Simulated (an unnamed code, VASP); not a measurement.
# One calculation of Al2GaN3, two programs

INCAR

```
PREC     = Accurate       # precision mode
ENCUT    = 520            # plane-wave cutoff, eV
EDIFF    = 1E-6           # SCF threshold, eV
ISMEAR   = 0              # smearing method
SIGMA    = 0.01           # smearing width, eV
LREAL    = F              # projectors in reciprocal space
LASPH    = T              # aspherical terms in the spheres
NELM     = 80             # most SCF steps
ALGO     = Normal         # electronic algorithm
ISIF     = 2              # what is computed and relaxed
LWAVE    = F              # write WAVECAR
LCHARG   = T              # write CHGCAR
GGA      = PE             # functional
LELF     = T              # ELF
LVHAR    = T            
NBANDS   = 26             # bands
```

Contents of KPOINTS:

```
regular mesh
0
Gamma
  10 10 10
```

The input POSCAR:

```
Al2GaN3
1.0
   -1.4778930226      1.4778930226      6.2806374106
    1.4778930226     -1.4778930226      6.2806374106
    1.4778930226      1.4778930226     -6.2806374106
Al N Ga
2 3 1
Direct
    0.8322776003      0.8322776003      0.0000000000
    0.1677223997      0.1677223997      0.0000000000
    0.6696046422      0.6696046422      0.0000000000
    0.0000000000      0.0000000000      0.0000000000
    0.3303953578      0.3303953578      0.0000000000
    0.5000000000      0.5000000000      0.0000000000
```

Input for the unnamed code:

```yaml
crystal:
  lattice:
    - [-1.4778930226, 1.4778930226, 6.2806374106]
    - [1.4778930226, -1.4778930226, 6.2806374106]
    - [1.4778930226, 1.4778930226, -6.2806374106]
  atoms:
    - { symbol: Al, position: [0.8322776003, 0.8322776003, 0.0] }
    - { symbol: "N", position: [0.6696046422, 0.6696046422, 0.0] }
    - { symbol: Al, position: [0.1677223997, 0.1677223997, 0.0] }
    - { symbol: "N", position: [0.0, 0.0, 0.0] }
    - { symbol: Ga, position: [0.5, 0.5, 0.0] }
    - { symbol: "N", position: [0.3303953578, 0.3303953578, 0.0] }
kpoints:
  mp_grid: { grid: [10, 10, 10] }
hamiltonian:
  xc: pbe
scf:
  occupations: { method: fixed }
  n_extra_bands: 5
output:
  forces: true
  stress: true
  eigenvalues: true
```

Alike in both runs: task single point; functional PBE; k mesh 10 × 10 × 10; no spin polarisation.

|  | VASP | unnamed code |
| --- | --- | --- |
| version | VASP 6.6.1 | unnamed code |
| potentials or method | VASP PAW PBE potentials, release 64 (Al, N, Ga_d) | plane waves, PAW |
| plane-wave cutoff (eV) | 520 | 420 |
| occupations | gaussian, width 0.01 eV | fixed |
| valence electrons in the cell | 34 | 34 |

The unnamed code gave:

| Quantity | Value |
| --- | --- |
| gap on the k mesh at the Fermi level (eV) | 2.28 |
| pressure (GPa) | -6.6 |
| rms of the force components (eV/Å) | 0.008 |

Task: What did VASP give for the same quantities?

Result: gap on the k mesh at the Fermi level (eV): 2.27; pressure (GPa): -6.5; rms of the force components (eV/Å): 0.014.

Run times:

- unnamed code: 3.4 s of wall time on 2 threads of an Arm Neoverse V2, started by `dft run input.yaml --threads 2 --pin off --max-ram 3686MiB --backend cpu --events-out ev --progress --plain --runs-dir out`.

Each time is that of a single run on a shared host, so it is rough. A run may also have computed things that aren't shown. The unnamed code was a development build. These times show the scale of the cost.
